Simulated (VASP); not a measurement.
Runs of VASP 6.6.1 on CsI. Symmetry: F-43m, No. 216, cubic system. The conventional cell has a = 8.742 Å, b = 8.742 Å, c = 8.742 Å, α = 90.00°, β = 90.00°, γ = 90.00°. Within 5.0 Å of Cs (site symmetry -43m) lie 4 I at 3.79 Å. Within 5.0 Å of I (site symmetry -43m) lie 4 Cs at 3.79 Å. 

```tsv
level	potentials or basis	k mesh	cutoff (eV)	smearing	grid for exact exchange (PRECFOCK)	screening parameter	gap on the mesh (eV)	pressure (GPa)
HSE06	VASP PAW PBE potentials, release 64 (Cs_sv, I)	2 × 2 × 2	400	gaussian 0.01 eV	Normal	0.2079 1/Å	(b)	0.0
PBE+D4	VASP PAW PBE potentials, release 64 (Cs_sv, I)	4 × 4 × 4	500	gaussian 0.01 eV	-	-	3.72	-0.2
PBE	VASP PAW PBE potentials, release 64 (Cs_sv, I)	4 × 4 × 4	500	methfessel-paxton 0.2 eV	-	-	3.72	0.0
PBE	VASP PAW PBE potentials, release 64 (Cs_sv, I)	2 × 2 × 2	500	gaussian 0.01 eV	-	-	3.70	(a)
PBE	VASP PAW PBE potentials, release 64 (Cs_sv, I)	4 × 4 × 4	500	gaussian 0.01 eV	-	-	3.72	0.0
PBE	VASP PAW PBE potentials, release 64 (Cs_sv, I)	3 × 3 × 3	500	gaussian 0.01 eV	-	-	3.75	0.0
LDA	VASP PAW LDA potentials, release 64 (Cs_sv, I)	2 × 2 × 2	500	gaussian 0.01 eV	-	-	3.51	-0.7
```

Alike in all rows: task single point; no spin polarisation; cell as given.

Task: Estimate the missing entries.

Result: (a) 0.1; (b) 4.64.

Caveats: some runs use coarse meshes; spin-orbit coupling is left out, which moves the levels of the heavy elements; the PAW data sets were made with another functional, which shifts forces and pressure a little (some runs).

A k mesh can miss the band edges, and the runs leave out spin-orbit coupling on Cs, I.

Wall-clock times with 2 atoms in the input: LDA single point, 22 s; PBE single point (4 runs), 29 s to 3 min each; PBE+D4 single point, 55 s; HSE06 single point, 2.1 min. They ran on one MPI rank of AMD EPYC 7R13. Launch command: `mpirun -np 1 vasp_std > vasp.out`. This isn't a like-for-like benchmark. The hosts were shared with other jobs, which can slow a run.
